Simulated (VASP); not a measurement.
Wanted: the native input for a VASP 6.6.1 run.

| Property | Result |
| --- | --- |
| Task | single point |
| Functional | PBE |
| Dispersion | D3(BJ) |
| Potentials or basis | VASP PAW PBE potentials, release 64 (Mg, O) |
| Cutoff | 520 eV |
| k mesh | 2 × 2 × 2 |
| Occupations | fermi-dirac, width 0.05 eV |
| Spin | no spin polarisation |
| Dipole correction | no |
| Further INCAR settings | ALGO = Normal; EDIFF = 1e-06; NBANDS = 47 |

The structure of Mg9O8 (a cell with a defect) lies in POSCAR:

```
Mg9O8
1.0
    0.0000000000      4.1988000000      4.1988000000
    4.1988000000      0.0000000000      4.1988000000
    4.1988000000      4.1988000000      0.0000000000
Mg O
9 8
Direct
   -0.0018013480      0.0085823330     -0.0008582214
   -0.0581379204      0.0180264599      0.5220468944
    0.0026818377      0.5015879537     -0.0005895732
    0.0023948509      0.5016391588      0.5006510193
    0.5204621559      0.0154016624     -0.0529945461
    0.5199080690      0.0170955987      0.5219236449
    0.5029109507      0.5003628418      0.0004128561
    0.5317223969      0.4122096790      0.5306923407
    0.3811771220      0.8464619653      0.3896602601
    0.2561890302      0.2404754930      0.2539348147
    0.2303052062      0.2548453129      0.7599315281
    0.2431580452      0.7594112604      0.2340987901
    0.2419062589      0.7591892922      0.7698771077
    0.7598742498      0.2560448223      0.2288168048
    0.7601794560      0.2552278032      0.7600627560
    0.7629808517      0.7593276650      0.2403577213
    0.7584603934      0.7291122464      0.7582505716
```

These files were run (other wordings do the same):

INCAR

```
PREC = Accurate
ENCUT = 520
EDIFF = 1E-6
ISMEAR = -1
SIGMA = 0.05
LREAL = False
LASPH = True
NELM = 120
ALGO = Normal
ISIF = 2
LWAVE = False
LCHARG = True
GGA = PE
IVDW = 12
LELF = True
LVHAR = True
NBANDS = 47
GGA_COMPAT = False
```

KPOINTS

```
regular mesh
0
Gamma
  2 2 2
```

Potentials or basis: VASP PAW PBE potentials, release 64 (Mg, O).

The run is started by

```sh
$ cat potpaw_PBE.64/Mg/POTCAR potpaw_PBE.64/O/POTCAR > POTCAR
$ mpirun -np 1 vasp_std > vasp.out
```

Results of the run:

```yaml
Pressure: 38.8 GPa
Largest_force: 0.080 eV/Å
Band_gap_on_the_k_mesh: zero (bands 33 and 34 overlap by 0.42 eV)
Dispersion_energy_per_atom: -0.336 eV
```

Caveat: the k points lie up to 0.65 Å⁻¹ apart.

Run time: 120 s on 1 thread of Intel Xeon 8481C (shared host), peak memory 0.33 GiB.
